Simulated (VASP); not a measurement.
Set up this calculation in VASP 6.6.1, as the native input.

- Task: single point
- Functional: PBE
- Potentials or basis: VASP PAW PBE potentials, release 64 (Zn, Sn_d, N)
- Cutoff: 600 eV
- k mesh: 4 × 4 × 4
- Occupations: gaussian, width 0.1 eV
- Spin: no spin polarisation
- Dipole correction: no
- Further INCAR settings: ALGO = Normal; EDIFF = 1e-06; NBANDS = 61

The structure of ZnSn2N2 lies in POSCAR:

```
ZnSn2N2
1.0
    6.6176388487      0.0000000000      0.0000000000
    0.0000000000      6.6176388487      0.0000000000
    0.0000000000      0.0000000000      5.4319969516
Zn Sn N
2 4 4
Direct
    0.0000000000      0.5000000000      0.0000000000
    0.5000000000      0.0000000000      0.5000000000
    0.7518043252      0.0000000000      0.0000000000
    0.2481956748      0.0000000000      0.0000000000
    0.0000000000      0.7518043252      0.5000000000
    0.0000000000      0.2481956748      0.5000000000
    0.7810112212      0.0000000000      0.5000000000
    0.2189887788      0.0000000000      0.5000000000
    0.0000000000      0.7810112212      0.0000000000
    0.0000000000      0.2189887788      0.0000000000
```

The cell was generated, and may not be a known phase.

These files were run (other wordings do the same):

INCAR

```
  ALGO = Normal
  EDIFF = 1E-6
  ENCUT = 600
  GGA = PE
  GGA_COMPAT = F
  ISIF = 2
  ISMEAR = 0
  LASPH = T
  LCHARG = F
  LREAL = F
  LWAVE = F
  NBANDS = 61
  NELM = 120
  PREC = Accurate
  SIGMA = 0.1
```

KPOINTS

```
k-points
0
Gamma
  4 4 4
```

Potentials or basis: VASP PAW PBE potentials, release 64 (Zn, Sn_d, N).

Launch:

```bash
$ cat potpaw_PBE.64/Zn/POTCAR potpaw_PBE.64/Sn_d/POTCAR potpaw_PBE.64/N/POTCAR > POTCAR
$ mpirun -np 1 vasp_std > vasp.out
```

Results of the run:

```
Pressure               : 2.3 GPa
Largest force          : 0.408 eV/Å
Band gap on the k mesh : zero (bands 50 and 51 overlap by 0.47 eV)
```

Caveat: semilocal functionals underestimate gaps, and a narrow one can read as zero; spin-orbit coupling is left out, which moves the levels of the heavy elements.

Wall time 10 min on 1 thread of Intel Xeon 8259CL, on a shared host, peak memory 0.54 GiB.
